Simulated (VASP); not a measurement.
A run of VASP 6.6.1 is set up as follows.

INCAR

```
SYSTEM = Sn8O14F
  PREC = Accurate
  ENCUT = 520
  EDIFF = 1E-6
  ISMEAR = 0
  SIGMA = 0.02
  LREAL = Auto
  LASPH = .True.
  NELM = 80
  ALGO = Normal
  ISIF = 2
  LWAVE = .False.
  LCHARG = .False.
  GGA = PE
  NBANDS = 118
  NELECT = 202.0
```

The input KPOINTS:

```
Automatic mesh
0
Gamma
  2 2 2
  0 0 0
```

File POSCAR:

```
Sn8O14F
1.0
   -4.7380000000     -4.7380000000      0.0000000000
    4.7380000000     -4.7380000000      0.0000000000
    0.0000000000      0.0000000000      6.3730000000
Sn O F
8 14 1
Direct
    0.5042798649      0.5047397636      0.0032160678
    0.0268017096      0.4945832630      0.2500815942
    0.5048455044      0.5055006332      0.4969458654
   -0.0081459477      0.4929310891      0.7494776400
   -0.0827095821     -0.0177916843      0.0115517025
    0.3677339595      0.0074388983      0.2576910403
   -0.0161816167     -0.0049376319      0.5101787227
    0.5438070916      0.0071253694      0.7052552958
    0.2003088856      0.4907649852     -0.0139874470
    0.0628119460      0.1781397214      0.2439331555
    0.8113808569      0.5085701773      0.0173502275
    0.0677895737      0.8095263824      0.2524897223
    0.2003228155      0.4886372942      0.5136820963
   -0.0386778176      0.1892964331      0.7561501648
    0.8121196707      0.5020388350      0.4823927507
   -0.0080054875      0.7981872098      0.7529513573
    0.4749517729      0.7066476361      0.2496728385
    0.4823257704      0.3021533347      0.2503998117
    0.6910764035     -0.0023503588      0.4390378158
    0.5176432039      0.7042983326      0.7499270359
    0.2874464964      0.0126754960      0.5555035305
    0.5237987547      0.3078109962      0.7501652283
    0.5647838751      0.0053834951      0.0202187353
```

Potentials or basis: VASP PAW PBE potentials, release 64 (Sn_d, O, F).

The run is started by

```bash
$ cat potpaw_PBE.64/Sn_d/POTCAR potpaw_PBE.64/O/POTCAR potpaw_PBE.64/F/POTCAR > POTCAR
$ mpirun -np 1 vasp_std > vasp.out
```

What does it give for the largest force?

0.096 eV/Å.

Forces on the atoms (eV/Å):
```
Sn  -0.011  0.011 -0.005
Sn  -0.009  0.022 -0.009
Sn  -0.016  0.003 -0.004
Sn  -0.012 -0.005  0.009
Sn   0.036  0.004 -0.016
Sn   0.004  0.048 -0.001
Sn   0.016  0.010  0.000
Sn   0.000 -0.003 -0.023
O   -0.006 -0.011 -0.010
O    0.013  0.002 -0.009
O    0.015  0.006  0.004
O   -0.017 -0.008 -0.008
O   -0.007 -0.014  0.009
O    0.009  0.000  0.036
O    0.013  0.004 -0.002
O   -0.006  0.019  0.032
O    0.029 -0.024  0.000
O   -0.005 -0.001  0.000
O   -0.011 -0.001 -0.077
O    0.002 -0.008  0.013
O    0.028  0.028  0.049
O    0.001 -0.013  0.013
F   -0.066 -0.071  0.000
```

Caveat: the k points lie up to 0.49 Å⁻¹ apart; the cell carries a net charge on a neutralising background, which shifts energy and pressure.

Time and hardware: the PBE single point behind this (23 atoms in its input) needed 15 min on one MPI rank of Intel Xeon (Emerald Rapids). The host was shared with other jobs, which can slow a run.
